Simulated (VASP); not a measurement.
# Sc5S (P-3m1) in VASP: single point with PBE

Aim: the single point of Sc5S with PBE.

All numbers are computed with VASP 6.6.1; they aren't measurements. Logs are shortened: lines on timing, memory, paths and dates and some standing lists are left out, and cuts for length are marked.

### 1 The cell of the first run

Symmetry: P-3m1, No. 164, trigonal system. Conventional cell: a = 3.408 Å, b = 3.408 Å, c = 13.779 Å, α = 90.00°, β = 90.00°, γ = 120.00°. Within 3.5 Å of Sc (site symmetry 3m) lie 3 S at 2.55 Å and 9 Sc at 3.31 to 3.41 Å. Within 4.3 Å of Sc (site symmetry 3m) lie 12 Sc at 3.27 to 3.41 Å. Sc (site symmetry -3m) has 12 Sc at 3.27 to 3.41 Å within 4.3 Å. Within 3.5 Å of S (site symmetry -3m) lie 6 Sc at 2.55 Å and 6 S at 3.41 Å.

### 2 Single point, PBE

File INCAR:

```
PREC = Accurate
ENCUT = 520
EDIFF = 1E-6
ISMEAR = 0
SIGMA = 0.1
LREAL = F
LASPH = T
NELM = 80
ALGO = Normal
ISIF = 2
LWAVE = F
LCHARG = T
GGA = PE
LELF = T
LVHAR = T
NBANDS = 40
```

File KPOINTS:

```
Automatic mesh
0
Gamma
  12 12 4
```

File POSCAR:

```
Sc5S
1.0
    3.4079977961      0.0000000000      0.0000000000
   -1.7039988980      2.9514126674      0.0000000000
    0.0000000000      0.0000000000     13.7790423155
Sc S
5 1
Direct
    0.6666666667      0.3333333333      0.8828406300
    0.3333333333      0.6666666667      0.1171593700
    0.3333333333      0.6666666667      0.6897394913
    0.6666666667      0.3333333333      0.3102605087
    0.0000000000      0.0000000000      0.5000000000
    0.0000000000      0.0000000000      0.0000000000
```

Potentials or basis: VASP PAW PBE potentials, release 64 (Sc_sv, S).

Command:

```console
> cat potpaw_PBE.64/Sc_sv/POTCAR potpaw_PBE.64/S/POTCAR > POTCAR
> mpirun -np 1 vasp_std > vasp.out
```

OUTCAR:

```text
PREC = Accurate
   ENCUT = 520
   EDIFF = 1E-6
   ISMEAR = 0
   LREAL = F
   LASPH = T
   NELM = 80
   ISIF = 2
   GGA = PE

 ion  position               nearest neighbor table
   1  0.667  0.333  0.883-   6 2.55   6 2.55   6 2.55   3 3.31   3 3.31   3 3.31
   2  0.333  0.667  0.117-   6 2.55   6 2.55   6 2.55   4 3.31   4 3.31   4 3.31
   3  0.333  0.667  0.690-   5 3.27   5 3.27   5 3.27   1 3.31   1 3.31   1 3.31
   4  0.667  0.333  0.310-   5 3.27   5 3.27   5 3.27   2 3.31   2 3.31   2 3.31
   5  0.000  0.000  0.500-   3 3.27   4 3.27   3 3.27   4 3.27   4 3.27   3 3.27
   6  0.000  0.000  0.000-   1 2.55   2 2.55   2 2.55   1 2.55   1 2.55   2 2.55

  LATTYP: Found a hexagonal cell.
 ALAT       =     3.4079977961
 C/A-ratio  =     4.0431488340

  Lattice vectors:

 A1 = (   3.4079977961,   0.0000000000,   0.0000000000)
 A2 = (  -1.7039988980,   2.9514126674,   0.0000000000)
 A3 = (   0.0000000000,   0.0000000000,  13.7790423155)

Analysis of symmetry for initial positions (statically):
=====================================================================
 Subroutine PRICEL returns:
 Original cell was already a primitive cell.

 Routine SETGRP: Setting up the symmetry group for a
 hexagonal supercell.

 Subroutine GETGRP returns: Found 12 space group operations
 (whereof 12 operations were pure point group operations)
 out of a pool of 24 trial point group operations.

The static configuration has the point symmetry D_3d.

Analysis of symmetry for dynamics (positions and initial velocities):
=====================================================================
 Subroutine PRICEL returns:
 Original cell was already a primitive cell.

 Routine SETGRP: Setting up the symmetry group for a
 hexagonal supercell.

 Subroutine GETGRP returns: Found 12 space group operations
 (whereof 12 operations were pure point group operations)
 out of a pool of 24 trial point group operations.

The dynamic configuration has the point symmetry D_3d.

 Subroutine INISYM returns: Found 12 space group operations
 (whereof 12 operations are pure point group operations),
 and found     1 'primitive' translations

----------------------------------------------------------------------------------------

                                     Primitive cell

  volume of cell :     138.5952

  direct lattice vectors                    reciprocal lattice vectors
     3.407997796  0.000000000  0.000000000     0.293427420  0.169410400  0.000000000
    -1.703998898  2.951412667  0.000000000     0.000000000  0.338820800  0.000000000
     0.000000000  0.000000000 13.779042315     0.000000000  0.000000000  0.072573984

  length of vectors
     3.407997796  3.407997796 13.779042315     0.338820800  0.338820800  0.072573984

  position of ions in fractional coordinates (direct lattice)
     0.666666667  0.333333333  0.882840630
     0.333333333  0.666666667  0.117159370
     0.333333333  0.666666667  0.689739491
     0.666666667  0.333333333  0.310260509
     0.000000000  0.000000000  0.500000000
     0.000000000  0.000000000  0.000000000

  ion indices of the primitive-cell ions
   primitive index   ion index
                 1           1
                 2           2
                 3           3
                 4           4
                 5           5
                 6           6

----------------------------------------------------------------------------------------

 KPOINTS: Automatic mesh

Automatic generation of k-mesh.
 Grid dimensions read from file:
 generate k-points for:   12   12    4

 Generating k-lattice:

  Cartesian coordinates                     Fractional coordinates (reciprocal lattice)
     0.024452285  0.014117533  0.000000000     0.083333333  0.000000000  0.000000000
     0.000000000  0.028235067  0.000000000     0.000000000  0.083333333  0.000000000
     0.000000000  0.000000000  0.018143496     0.000000000  0.000000000  0.250000000

  Length of vectors
     0.028235067  0.028235067  0.018143496

  Shift w.r.t. Gamma in fractional coordinates (k-lattice)
     0.000000000  0.000000000  0.000000000

 Subroutine IBZKPT returns following result:
 ===========================================

 Found     69 irreducible k-points:

 Following reciprocal coordinates:
            Coordinates               Weight
  0.000000  0.000000  0.000000      1.000000
  0.083333  0.000000  0.000000      6.000000
  0.166667  0.000000  0.000000      6.000000
  0.250000 -0.000000  0.000000      6.000000
  0.333333  0.000000  0.000000      6.000000
  0.416667 -0.000000  0.000000      6.000000
[... 16 lines left out ...]
  0.166667  0.000000  0.250000      6.000000
  0.000000  0.166667  0.250000      6.000000
 [... further k-points ...]
   k-points           NKPTS =     69   k-points in BZ     NKDIM =     69   number of bands    NBANDS=     40
   number of dos      NEDOS =    301   number of ions     NIONS =      6
   total plane-waves  NPLWV =  84672
   dimension x,y,z NGX =    28 NGY =   28 NGZ =  108
   dimension x,y,z NGXF=    56 NGYF=   56 NGZF=  216
   ions per type =               5   1
   NGX,Y,Z   is equivalent  to a cutoff of  13.66, 13.66, 13.03 a.u.
   NGXF,Y,Z  is equivalent  to a cutoff of  27.32, 27.32, 26.06 a.u.
 SYSTEM =  unknown system
   PREC   = accura    normal or accurate (medium, high low for compatibility)
   ISTART =      0    job   : 0-new  1-cont  2-samecut
   ICHARG =      2    charge: 1-file 2-atom 10-const
   ISPIN  =      1    spin polarized calculation?
   LNONCOLLINEAR =      F non collinear calculations
   LSORBIT =      F    spin-orbit coupling
   LASPH  =      T    aspherical Exc in radial PAW
   ENCUT  =  520.0 eV  38.22 Ry    6.18 a.u.   6.34  6.34 25.62*2*pi/ulx,y,z
   NELM   =     80;   NELMIN=  2; NELMDL= -5     # of ELM steps
   EDIFF  = 0.1E-05   stopping-criterion for ELM
   LREAL  =      F    real-space projection
   EDIFFG = 0.1E-04   stopping-criterion for IOM
   NSW    =      0    number of steps for IOM
   IBRION =     -1    ionic relax: 0-MD 1-quasi-New 2-CG
   NFREE  =      0    steps in history (QN), initial steepest desc. (CG)
   ISIF   =      2    stress and relaxation
   ISYM   =      2    0-nonsym 1-usesym 2-fastsym
   POTIM  = 0.5000    time-step for ionic-motion
   TEBEG  =    0.0;   TEEND  =   0.0 temperature during run
   PSTRESS=    0.0 pullay stress
   NELECT =      61.0000    total number of electrons
   NUPDOWN=      -1.0000    fix difference up-down
   EMIN   =  10.00;   EMAX   =-10.00  energy-range for DOS
   EFERMI =   0.00;   METHOD = LEGACY
   ISMEAR =     0;   SIGMA  =   0.10  broadening in eV -4-tet -1-fermi 0-gaus
   EFERMI_NEDOS =   21; number of points for ismear=-14 and -15
   IALGO  =     38    algorithm
   IMIX   =      4    mixing-type and parameters
     AMIX     =   0.40;   BMIX     =  1.00
     AMIX_MAG =   1.60;   BMIX_MAG =  1.00
  volume/ion in A,a.u.               =      23.10       155.88
  Fermi-wavevector in a.u.,A,eV,Ry     =   1.245285  2.353247 21.099020  1.550734
  Thomas-Fermi vector in A             =   2.379514
   LORBIT       =      0    0 simple, 1 ext, 2 COOP (PROOUT), +10 PAW based schemes
   GGA     = PE    functional components
   LHFCALC =     F    Hartree Fock is set to
   AEXX    =    0.0000 exact exchange contribution
   IVDW    =     0    specifies the selected vdW correction
   LEPSILON=     F    determine dielectric tensor
   LRPA    =     F    only Hartree local field effects (RPA)
 non-spin polarized calculation
 Gauss-broadening in eV      SIGMA  =   0.10
  energy-cutoff  :      520.00
  volume of cell :      138.60
 maximum number of plane-waves:      3763
 NGX is ok and might be reduce to    28

 number of electron      61.0000001 magnetization

 Free energy of the ion-electron system (eV)
  ---------------------------------------------------
  ext. energy  EPLUGINS =         0.00000000
  ---------------------------------------------------
  free energy    TOTEN  =       -38.75378133 eV

  energy without entropy =      -38.71267427  energy(sigma->0) =      -38.73322780

 E-fermi :   4.3237     XC(G=0):  -9.9707

 val. band max:        4.3199451180   @ k =   0.2500   0.2500   0.0000
 cond. band min:       4.3295932644   @ k =   0.2500  -0.0000   0.5000
 fundamental gap:      0.0096481464
 Fermi energy:         4.3236574825

 k-point     1 :       0.0000    0.0000    0.0000
  band No.  band energies     occupation
      1     -45.3497      2.00000
      2     -45.3435      2.00000
      3     -45.2829      2.00000
      4     -45.2681      2.00000
      5     -45.2414      2.00000
      6     -24.1299      2.00000
[... 32 lines left out ...]
     39       5.8790      0.00000
     40       5.8897      0.00000

 k-point     2 :       0.0833    0.0000    0.0000
  band No.  band energies     occupation
      1     -45.3479      2.00000
      2     -45.3418      2.00000
      3     -45.2809      2.00000
      4     -45.2667      2.00000
      5     -45.2405      2.00000
      6     -24.1247      2.00000
[... 32 lines left out ...]
     39       5.9225      0.00000
     40       5.9609      0.00000

 k-point     3 :       0.1667    0.0000    0.0000
  band No.  band energies     occupation
      1     -45.3427      2.00000
      2     -45.3372      2.00000
      3     -45.2754      2.00000
      4     -45.2629      2.00000
      5     -45.2382      2.00000
      6     -24.1109      2.00000
[... 32 lines left out ...]
     39       6.0481      0.00000
     40       6.1010      0.00000

 k-point     4 :       0.2500   -0.0000    0.0000
  band No.  band energies     occupation
      1     -45.3356      2.00000
      2     -45.3311      2.00000
      3     -45.2675      2.00000
      4     -45.2577      2.00000
      5     -45.2352      2.00000
      6     -24.0935      2.00000
[... 32 lines left out ...]
     39       6.1572      0.00000
     40       6.2291      0.00000
[... 772 lines left out ...]
     39       5.9202      0.00000
     40       5.9680      0.00000

 k-point    23 :       0.1667    0.0000    0.2500
  band No.  band energies     occupation
      1     -45.3427      2.00000
      2     -45.3373      2.00000
      3     -45.2753      2.00000
      4     -45.2629      2.00000
      5     -45.2381      2.00000
      6     -24.1132      2.00000
[... 32 lines left out ...]
     39       5.9596      0.00000
     40       6.1341      0.00000

 k-point    24 :       0.0000    0.1667    0.2500
  band No.  band energies     occupation
      1     -45.3427      2.00000
      2     -45.3373      2.00000
      3     -45.2753      2.00000
      4     -45.2629      2.00000
      5     -45.2381      2.00000
      6     -24.1123      2.00000
[... 32 lines left out ...]
     39       6.0227      0.00000
     40       6.1314      0.00000

 [... further k-points ...]

------------------------ aborting loop because EDIFF is reached ----------------------------------------

  FORCE on cell =-STRESS in cart. coord.  units (eV):
  Direction    XX          YY          ZZ          XY          YZ          ZX
  --------------------------------------------------------------------------------------
  -------------------------------------------------------------------------------------
  Total        0.0840014      0.0840014      0.1051270      0.0000000      0.0000000     -0.0000000
  in kB        0.9710666      0.9710666      1.2152809      0.0000000      0.0000000     -0.0000000
  external PRESSURE =       1.0524713 kB  Pullay stress =       0.0000000 kB

 VOLUME and BASIS-vectors are now :
 -----------------------------------------------------------------------------
  energy-cutoff  :      520.00
  volume of cell :      138.60
      direct lattice vectors                 reciprocal lattice vectors
     3.407997796  0.000000000  0.000000000     0.293427420  0.169410400  0.000000000
    -1.703998898  2.951412667  0.000000000     0.000000000  0.338820800  0.000000000
     0.000000000  0.000000000 13.779042315     0.000000000  0.000000000  0.072573984

 POSITION                                       TOTAL-FORCE (eV/Angst)
 -----------------------------------------------------------------------------------
      1.70400      0.98380     12.16470        -0.000000      0.000000     -0.033759
     -0.00000      1.96761      1.61434         0.000000      0.000000      0.033759
     -0.00000      1.96761      9.50395        -0.000000      0.000000      0.001995
      1.70400      0.98380      4.27509         0.000000     -0.000000     -0.001995
      0.00000      0.00000      6.88952         0.000000      0.000000      0.000000
      0.00000      0.00000      0.00000         0.000000      0.000000      0.000000
 -----------------------------------------------------------------------------------
    total drift:                               -0.000000      0.000000      0.000000

  FREE ENERGIE OF THE ION-ELECTRON SYSTEM (eV)
  ---------------------------------------------------
  free  energy   TOTEN  =       -38.7537813270 eV

  energy  without entropy=      -38.7126742727  energy(sigma->0) =      -38.73322780
```

It took 17 min on 1 thread of Intel Xeon 8259CL, shared host; peak memory 0.46 GiB.

What came out:

- Free energy: -38.7538 eV
- Pressure: 0.1 GPa
- Largest force: 0.034 eV/Å
- Band gap on the k mesh: zero (an odd number of electrons rules out a gap without spin polarisation)

Forces in eV/Å, atoms in the order of the input:
```
Sc   0.000  0.000 -0.034
Sc   0.000  0.000  0.034
Sc   0.000  0.000  0.002
Sc   0.000  0.000 -0.002
Sc   0.000  0.000  0.000
S    0.000  0.000  0.000
```

Levels at points of the mesh, in eV from the Fermi level:
```tsv
k point	band 27	band 28	band 29	band 30	band 31	band 32	band 33	band 34	band 35	band 36
(0.00, 0.00, 0.00)	-2.75	-1.31	-0.17	0.52	0.75	0.99	0.99	1.27	1.27	1.47
(0.50, 0.00, 0.00)	-1.29	-1.23	-0.51	-0.37	-0.23	-0.06	0.33	0.59	1.28	1.35
(0.00, 0.00, 0.50)	-2.31	-1.59	-0.11	0.39	1.00	1.00	1.03	1.30	1.36	1.36
(0.50, 0.00, 0.50)	-1.31	-1.28	-0.46	-0.44	-0.27	-0.06	0.43	0.74	1.04	1.29
```
